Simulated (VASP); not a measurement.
# LiSi8O16 (a cell with a defect) in VASP: further runs

LiSi8O16 (a cell with a defect) is run at these levels: PBE; tasks: single point.

Everything below comes from runs of VASP 6.6.1. Logs are shortened: lines on timing, memory, paths and dates and some standing lists are left out, and cuts for length are marked.

### Step 1. The cell of the first run

The cell holds a defect, 25 atoms: a = 8.726 Å, b = 8.726 Å, c = 7.186 Å, α = 65.69°, β = 65.69°, γ = 48.63°.

### Step 2. Single point, PBE

File INCAR:

```
SYSTEM = LiSi8O16
PREC     = Accurate       ! precision mode
ENCUT    = 520            ! plane-wave cutoff, eV
EDIFF    = 1E-6           ! SCF threshold, eV
ISMEAR   = -1             ! smearing method
SIGMA    = 0.01           ! smearing width, eV
LREAL    = Auto         
LASPH    = .True.         ! aspherical terms in the spheres
NELM     = 60             ! most SCF steps
ALGO     = Normal         ! electronic algorithm
ISIF     = 2              ! what is computed and relaxed
LWAVE    = .False.        ! write WAVECAR
LCHARG   = .True.         ! write CHGCAR
GGA      = PE             ! functional
LELF     = .True.         ! ELF
LVHAR    = .True.       
NELECT   = 130.0        
NBANDS   = 84             ! bands
```

File KPOINTS:

```
regular mesh
0
Gamma
  1 1 1
  0 0 0
```

File POSCAR:

```
LiSi8O16
1.0
    0.0000000000      5.0813926900      7.0944098900
    5.0813926900      0.0000000000      7.0944098900
    5.0813926900      5.0813926900      0.0000000000
Si O Li
8 16 1
Direct
    0.2427943585      0.2554145207      0.4587774777
    0.7450591506      0.7552339203      0.9533712850
    0.0776989265      0.6698145499      0.1183040318
    0.5809120018      0.1658173361      0.6194020404
    0.4116633779      0.8337683264      0.3794565464
    0.9106690020      0.3334467366      0.8818161602
    0.0010506910     -0.0065816654      0.2895214199
    0.4989476929      0.4927088521      0.7962550993
    0.0397817564      0.2830776548      0.6449132106
    0.5778244992      0.7508390748      0.1678295432
    0.5083635802      0.3133686132      0.7648501615
    1.0055443700      0.8121064565      0.2690593450
    0.3853011292      0.2810877704      0.5131368145
    0.8895355100      0.7820138061      1.0059859715
    0.1906905987      0.8864032144      0.3998414037
    0.6865848203      0.3886135568      0.9055875414
    0.0296123690      0.1347085567      0.0613807954
    0.5365803190      0.6318236961      0.5637766778
    0.3820118862      0.0329926097      0.3943567672
    0.8887558058      0.5300102588      0.8907439400
    0.2804722604      0.6389881459      0.9418048551
    0.7814979080      0.1427413313      0.4380262221
    0.1171346117      0.4471825144      0.2708903099
    0.6330395690      0.9412891170      0.7634569100
   -0.1595205897      0.4742245657      0.4296211475
```

Potentials or basis: VASP PAW PBE potentials, release 64 (Si, O, Li_sv).

On the command line:

```sh
$ cat potpaw_PBE.64/Si/POTCAR potpaw_PBE.64/O/POTCAR potpaw_PBE.64/Li_sv/POTCAR > POTCAR
$ mpirun -np 1 vasp_gam > vasp.out
```

OUTCAR:

```text
SYSTEM = LiSi8O16
   PREC = Accurate
   ENCUT = 520
   EDIFF = 1E-6
   ISMEAR = -1
   LREAL = Auto
   LASPH = .True.
   NELM = 60
   ISIF = 2
   GGA = PE
   NELECT = 130.0

 ion  position               nearest neighbor table
   1  0.243  0.255  0.459-  13 1.61  19 1.62   9 1.65  23 1.66  25 2.73   4 3.11   3 3.14   5 3.15

   2  0.745  0.755  0.953-  24 1.62  14 1.63  20 1.63  10 1.64   4 3.10   3 3.10   6 3.13
   3  0.078  0.670  0.118-  21 1.62  14 1.62  12 1.62  23 1.66   7 3.10   2 3.10   8 3.11   1 3.14

   4  0.581  0.166  0.619-  11 1.62  24 1.63  22 1.64  13 1.64   2 3.10   1 3.11   8 3.13   7 3.13

   5  0.412  0.834  0.379-  15 1.61  19 1.62  10 1.63  18 1.67   7 3.12   1 3.15
   6  0.911  0.333  0.882-  20 1.62  17 1.62  16 1.62   9 1.66   7 3.11   8 3.12   2 3.13
   7  0.001  0.993  0.290-  12 1.62  15 1.63  22 1.63  17 1.64   3 3.10   6 3.11   5 3.12   4 3.13

   8  0.499  0.493  0.796-  21 1.61  11 1.62  16 1.62  18 1.67   3 3.11   6 3.12   4 3.13
   9  0.040  0.283  0.645-   1 1.65   6 1.66  25 2.11
  10  0.578  0.751  0.168-   5 1.63   2 1.64
  11  0.508  0.313  0.765-   8 1.62   4 1.62
  12  0.006  0.812  0.269-   3 1.62   7 1.62
  13  0.385  0.281  0.513-   1 1.61   4 1.64
  14  0.890  0.782  0.006-   3 1.62   2 1.63
  15  0.191  0.886  0.400-   5 1.61   7 1.63
  16  0.687  0.389  0.906-   8 1.62   6 1.62
  17  0.030  0.135  0.061-   6 1.62   7 1.64
  18  0.537  0.632  0.564-   5 1.67   8 1.67  25 2.00
  19  0.382  0.033  0.394-   1 1.62   5 1.62
  20  0.889  0.530  0.891-   6 1.62   2 1.63
  21  0.280  0.639  0.942-   8 1.61   3 1.62
  22  0.781  0.143  0.438-   7 1.63   4 1.64
  23  0.117  0.447  0.271-   1 1.66   3 1.66  25 2.09
  24  0.633  0.941  0.763-   2 1.62   4 1.63
  25  0.840  0.474  0.430-  18 2.00  23 2.09   9 2.11   1 2.73

  LATTYP: Found a body centered tetragonal cell.
 ALAT       =     7.1861744579
 C/A-ratio  =     1.9744608015

  Lattice vectors:

 A1 = (  -5.0813926900,   0.0000000000,   7.0944098900)
 A2 = (   5.0813926900,   0.0000000000,   7.0944098900)
 A3 = (   0.0000000000,   5.0813926900,  -7.0944098900)

Analysis of symmetry for initial positions (statically):
=====================================================================
 Subroutine PRICEL returns:
 Original cell was already a primitive cell.

 Routine SETGRP: Setting up the symmetry group for a
 body centered tetragonal supercell.

 Subroutine GETGRP returns: Found  1 space group operations
 (whereof  1 operations were pure point group operations)
 out of a pool of 16 trial point group operations.

The static configuration has the point symmetry C_1 .

Analysis of symmetry for dynamics (positions and initial velocities):
=====================================================================
 Subroutine PRICEL returns:
 Original cell was already a primitive cell.

 Routine SETGRP: Setting up the symmetry group for a
 body centered tetragonal supercell.

 Subroutine GETGRP returns: Found  1 space group operations
 (whereof  1 operations were pure point group operations)
 out of a pool of 16 trial point group operations.

The dynamic configuration has the point symmetry C_1 .

 Subroutine INISYM returns: Found  1 space group operations
 (whereof  1 operations are pure point group operations),
 and found     1 'primitive' translations

----------------------------------------------------------------------------------------

                                     Primitive cell

  volume of cell :     366.3632

  direct lattice vectors                    reciprocal lattice vectors
     0.000000000  5.081392690  7.094409890    -0.098398221  0.098398221  0.070478025
     5.081392690  0.000000000  7.094409890     0.098398221 -0.098398221  0.070478025
     5.081392690  5.081392690  0.000000000     0.098398221  0.098398221 -0.070478025

  length of vectors
     8.726465685  8.726465685  7.186174458     0.155985806  0.155985806  0.155985806

  position of ions in fractional coordinates (direct lattice)
     0.242794358  0.255414521  0.458777478
     0.745059151  0.755233920  0.953371285
     0.077698926  0.669814550  0.118304032
     0.580912002  0.165817336  0.619402040
     0.411663378  0.833768326  0.379456546
     0.910669002  0.333446737  0.881816160
[... 17 lines left out ...]
     0.633039569  0.941289117  0.763456910
     0.840479410  0.474224566  0.429621148

  ion indices of the primitive-cell ions
   primitive index   ion index
                 1           1
                 2           2
                 3           3
                 4           4
                 5           5
                 6           6
[... 17 lines left out ...]
                24          24
                25          25

----------------------------------------------------------------------------------------

 KPOINTS: regular mesh

Automatic generation of k-mesh.
 Grid dimensions read from file:
 generate k-points for:    1    1    1

 Generating k-lattice:

  Cartesian coordinates                     Fractional coordinates (reciprocal lattice)
    -0.098398221  0.098398221  0.070478025     1.000000000  0.000000000  0.000000000
     0.098398221 -0.098398221  0.070478025     0.000000000  1.000000000  0.000000000
     0.098398221  0.098398221 -0.070478025    -0.000000000 -0.000000000  1.000000000

  Length of vectors
     0.155985806  0.155985806  0.155985806

  Shift w.r.t. Gamma in fractional coordinates (k-lattice)
     0.000000000  0.000000000  0.000000000

 Subroutine IBZKPT returns following result:
 ===========================================

 Found      1 irreducible k-points:

 Following reciprocal coordinates:
            Coordinates               Weight
  0.000000  0.000000  0.000000      1.000000
   k-points           NKPTS =      1   k-points in BZ     NKDIM =      1   number of bands    NBANDS=     84
   number of dos      NEDOS =    301   number of ions     NIONS =     25
   total plane-waves  NPLWV = 264600
   dimension x,y,z NGX =    70 NGY =   70 NGZ =   54
   dimension x,y,z NGXF=   140 NGYF=  140 NGZF=  108
   ions per type =               8  16   1
   NGX,Y,Z   is equivalent  to a cutoff of  13.34, 13.34, 12.49 a.u.
   NGXF,Y,Z  is equivalent  to a cutoff of  26.67, 26.67, 24.98 a.u.
 SYSTEM =  LiSi8O16
   PREC   = accura    normal or accurate (medium, high low for compatibility)
   ISTART =      0    job   : 0-new  1-cont  2-samecut
   ICHARG =      2    charge: 1-file 2-atom 10-const
   ISPIN  =      1    spin polarized calculation?
   LNONCOLLINEAR =      F non collinear calculations
   LSORBIT =      F    spin-orbit coupling
   LASPH  =      T    aspherical Exc in radial PAW
   ENCUT  =  520.0 eV  38.22 Ry    6.18 a.u.  16.23 16.23 13.36*2*pi/ulx,y,z
   NELM   =     60;   NELMIN=  2; NELMDL= -5     # of ELM steps
   EDIFF  = 0.1E-05   stopping-criterion for ELM
   LREAL  =      T    real-space projection
   EDIFFG = 0.1E-04   stopping-criterion for IOM
   NSW    =      0    number of steps for IOM
   IBRION =     -1    ionic relax: 0-MD 1-quasi-New 2-CG
   NFREE  =      0    steps in history (QN), initial steepest desc. (CG)
   ISIF   =      2    stress and relaxation
   ISYM   =      2    0-nonsym 1-usesym 2-fastsym
   POTIM  = 0.5000    time-step for ionic-motion
   TEBEG  =    0.0;   TEEND  =   0.0 temperature during run
   PSTRESS=    0.0 pullay stress
   NELECT =     130.0000    total number of electrons
   NUPDOWN=      -1.0000    fix difference up-down
   EMIN   =  10.00;   EMAX   =-10.00  energy-range for DOS
   EFERMI =   0.00;   METHOD = LEGACY
   ISMEAR =    -1;   SIGMA  =   0.01  broadening in eV -4-tet -1-fermi 0-gaus
   EFERMI_NEDOS =   21; number of points for ismear=-14 and -15
   IALGO  =     38    algorithm
   IMIX   =      4    mixing-type and parameters
     AMIX     =   0.40;   BMIX     =  1.00
     AMIX_MAG =   1.60;   BMIX_MAG =  1.00
  volume/ion in A,a.u.               =      14.65        98.89
  Fermi-wavevector in a.u.,A,eV,Ry     =   1.159005  2.190202 18.276609  1.343293
  Thomas-Fermi vector in A             =   2.295602
   LORBIT       =      0    0 simple, 1 ext, 2 COOP (PROOUT), +10 PAW based schemes
   GGA     = PE    functional components
   LHFCALC =     F    Hartree Fock is set to
   AEXX    =    0.0000 exact exchange contribution
   IVDW    =     0    specifies the selected vdW correction
   LEPSILON=     F    determine dielectric tensor
   LRPA    =     F    only Hartree local field effects (RPA)
 non-spin polarized calculation
  energy-cutoff  :      520.00
  volume of cell :      366.36
 maximum number of plane-waves:      4932
 NGX is ok and might be reduce to    70

 number of electron     130.0000002 magnetization

 Free energy of the ion-electron system (eV)
  ---------------------------------------------------
  ext. energy  EPLUGINS =         0.00000000
  ---------------------------------------------------
  free energy    TOTEN  =      -196.01700081 eV

  energy without entropy =     -196.01700081  energy(sigma->0) =     -196.01700081

 E-fermi :   0.2207     XC(G=0):  -8.1843

 val. band max:       -0.0880770813   @ k =   0.0000   0.0000   0.0000
 cond. band min:       5.3170105018   @ k =   0.0000   0.0000   0.0000
 fundamental gap:      5.4050875832
 Fermi energy:         0.2206712248

 k-point     1 :       0.0000    0.0000    0.0000
  band No.  band energies     occupation
      1     -43.8047      2.00000
      2     -19.3838      2.00000
      3     -18.6842      2.00000
      4     -18.5164      2.00000
      5     -18.4829      2.00000
      6     -18.4642      2.00000
[... 69 lines left out ...]
     76       9.1937      0.00000
     77       9.2948      0.00000
 [bands above 77 left out]

------------------------ aborting loop because EDIFF is reached ----------------------------------------

  FORCE on cell =-STRESS in cart. coord.  units (eV):
  Direction    XX          YY          ZZ          XY          YZ          ZX
  --------------------------------------------------------------------------------------
  -------------------------------------------------------------------------------------
  Total       -7.0028605     -9.6383846     -7.5207658     -0.0441973      1.3303953      0.2675919
  in kB      -30.6248712    -42.1505304    -32.8897715     -0.1932834      5.8180776      1.1702312
  external PRESSURE =     -35.2217244 kB  Pullay stress =       0.0000000 kB

 VOLUME and BASIS-vectors are now :
 -----------------------------------------------------------------------------
  energy-cutoff  :      520.00
  volume of cell :      366.36
      direct lattice vectors                 reciprocal lattice vectors
     0.000000000  5.081392690  7.094409890    -0.098398221  0.098398221  0.070478025
     5.081392690  0.000000000  7.094409890     0.098398221 -0.098398221  0.070478025
     5.081392690  5.081392690  0.000000000     0.098398221  0.098398221 -0.070478025

 POSITION                                       TOTAL-FORCE (eV/Angst)
 -----------------------------------------------------------------------------------
      3.62909      3.56496      3.53450        -0.007489     -0.009265     -0.007332
      8.68209      8.63039     10.64369        -0.020474     -0.011434     -0.009079
      4.00474      0.99597      5.30317         0.010594     -0.010229      0.017131
      3.99001      6.09927      5.29760         0.025176     -0.018194     -0.005606
      6.16487      4.01999      8.83560        -0.005715      0.023271      0.004026
      6.17523      9.10832      8.82627        -0.034654     -0.012220     -0.000073
[... 17 lines left out ...]
      8.66248      7.09615     11.16893        -0.000665      0.007765      0.008650
      4.59279      6.45388      9.32705        -0.008297      0.002565     -0.020038
 -----------------------------------------------------------------------------------
    total drift:                               -0.001906      0.002303     -0.007820

  FREE ENERGIE OF THE ION-ELECTRON SYSTEM (eV)
  ---------------------------------------------------
  free  energy   TOTEN  =      -196.0170008142 eV

  energy  without entropy=     -196.0170008142  energy(sigma->0) =     -196.01700081
```

It took 78 s on 1 thread of Intel Xeon Platinum 8488C (Sapphire Rapids), shared host; peak memory 0.5 GiB.

What came out:

| Property | Result |
| --- | --- |
| Free energy | -196.0170 eV |
| Largest force | 0.037 eV/Å |

Forces in eV/Å, atoms in the order of the input:
```
Si  -0.007 -0.009 -0.007
Si  -0.020 -0.011 -0.009
Si   0.011 -0.010  0.017
Si   0.025 -0.018 -0.006
Si  -0.006  0.023  0.004
Si  -0.035 -0.012  0.000
Si   0.013  0.017  0.003
Si   0.007  0.017  0.018
O    0.012  0.010  0.011
O    0.001 -0.008  0.024
O   -0.008 -0.005  0.011
O   -0.007  0.003  0.014
O   -0.008  0.013  0.003
O    0.002  0.006 -0.010
O   -0.005 -0.007 -0.008
O    0.004  0.000  0.002
O    0.015  0.002 -0.004
O    0.002 -0.006 -0.011
O    0.010 -0.006 -0.015
O    0.015  0.003 -0.005
O   -0.003 -0.004 -0.025
O   -0.006 -0.007 -0.006
O   -0.003  0.001  0.010
O   -0.001  0.008  0.009
Li  -0.008  0.003 -0.020
```

Caveat: the k points lie up to 0.98 Å⁻¹ apart, too coarse for converged energies, forces and pressures; the cell carries a net charge on a neutralising background, which shifts energy and pressure; the cell is charged against a uniform background, so pressure and absolute levels hang on convention; the cutoff is under 1.25 times the usual one of these potentials, so pressure, stress and relaxed cells hold a basis-set (Pulay) error.

### Step 3. Single point, PBE

File INCAR:

```
PREC = Accurate ; ENCUT = 520
EDIFF = 1E-6 ; ISMEAR = -1
SIGMA = 0.01 ; LREAL = Auto
LASPH = True ; NELM = 80
ALGO = Normal ; ISIF = 2
LWAVE = False ; LCHARG = False
GGA = PE ; NELECT = 130.0
NBANDS = 84
```

File KPOINTS:

```
regular mesh
0
Gamma
  1 1 1
```

File POSCAR:

```
LiSi8O16
1.0
    0.0000000000      5.0813926900      7.0944098900
    5.0813926900      0.0000000000      7.0944098900
    5.0813926900      5.0813926900      0.0000000000
Si O Li
8 16 1
Direct
    0.2487680587      0.2570461042      0.4553082090
    0.7505276034      0.7580765181      0.9496202747
    0.0758454309      0.6787945015      0.1244994474
    0.5727887855      0.1778041578      0.6293450335
    0.4147896872      0.8395271817      0.3721581525
    0.9147657319      0.3421679861      0.8703242136
   -0.0073690302      0.0100291528      0.2933349236
    0.4926618566      0.5053178358      0.7984320226
    0.0860668744      0.2418288965      0.6683389024
    0.5986037122      0.7283789609      0.1732146138
    0.4803325177      0.3394988834      0.7680630280
    0.9788351296      0.8496453503      0.2563417959
    0.4065300852      0.2753170417      0.4936254980
    0.9045630433      0.7756267378      0.9953044909
    0.1995924229      0.8846591384      0.3825552638
    0.6992486197      0.3842336036      0.8855511570
   -0.0070661989      0.1870791979      0.0895770430
    0.5230747651      0.6421017793      0.5631532312
    0.3825254594      0.0457579422      0.3668069052
    0.8812699785      0.5528903192      0.8558829122
    0.2872739537      0.6456875051      0.9601895640
    0.7851982390      0.1536540550      0.4626602492
    0.1167501427      0.4611502131      0.2829481534
    0.6171466141      0.9602340523      0.7815709095
   -0.2464797722      0.4319039329      0.3491768144
```

Potentials or basis: VASP PAW PBE potentials, release 64 (Si, O, Li_sv).

On the command line:

```sh
$ cat potpaw_PBE.64/Si/POTCAR potpaw_PBE.64/O/POTCAR potpaw_PBE.64/Li_sv/POTCAR > POTCAR
$ mpirun -np 1 vasp_gam > vasp.out
```

Wall time 58 s (1 thread of Intel Xeon Platinum 8488C (Sapphire Rapids), shared host); peak memory 0.51 GiB.

It converged, with:

```
Free energy   : -196.0183 eV
Largest force : 0.036 eV/Å
```

Forces in eV/Å, atoms in the order of the input:
```
Si  -0.018 -0.024 -0.003
Si  -0.009 -0.013  0.011
Si   0.024 -0.008  0.001
Si  -0.005 -0.014 -0.014
Si  -0.013  0.013  0.001
Si  -0.021  0.027 -0.012
Si   0.016  0.013 -0.007
Si   0.019  0.021  0.004
O    0.000 -0.002  0.012
O    0.004 -0.008  0.012
O    0.000  0.001  0.015
O   -0.013  0.001  0.005
O    0.001  0.008 -0.007
O   -0.002  0.000 -0.010
O    0.002 -0.005  0.010
O   -0.001 -0.010  0.010
O   -0.003 -0.016 -0.003
O   -0.014  0.007 -0.018
O    0.010 -0.001 -0.008
O    0.003  0.005 -0.011
O   -0.004 -0.006 -0.011
O    0.014 -0.006  0.000
O    0.002  0.003  0.012
O    0.002  0.005  0.010
Li   0.008  0.011  0.001
```

Levels at points of the mesh, in eV from the Fermi level:
```tsv
k point	band 61	band 62	band 63	band 64	band 65	band 66	band 67	band 68	band 69	band 70
(0.00, 0.00, 0.00)	-0.99	-0.98	-0.75	-0.62	-0.41	4.97	7.60	8.13	8.16	8.23
```

Caveat: the k points lie up to 0.98 Å⁻¹ apart, too coarse for converged energies, forces and pressures; the cell carries a net charge on a neutralising background, which shifts energy and pressure; the cell is charged against a uniform background, so pressure and absolute levels hang on convention; the cutoff is under 1.25 times the usual one of these potentials, so pressure, stress and relaxed cells hold a basis-set (Pulay) error.
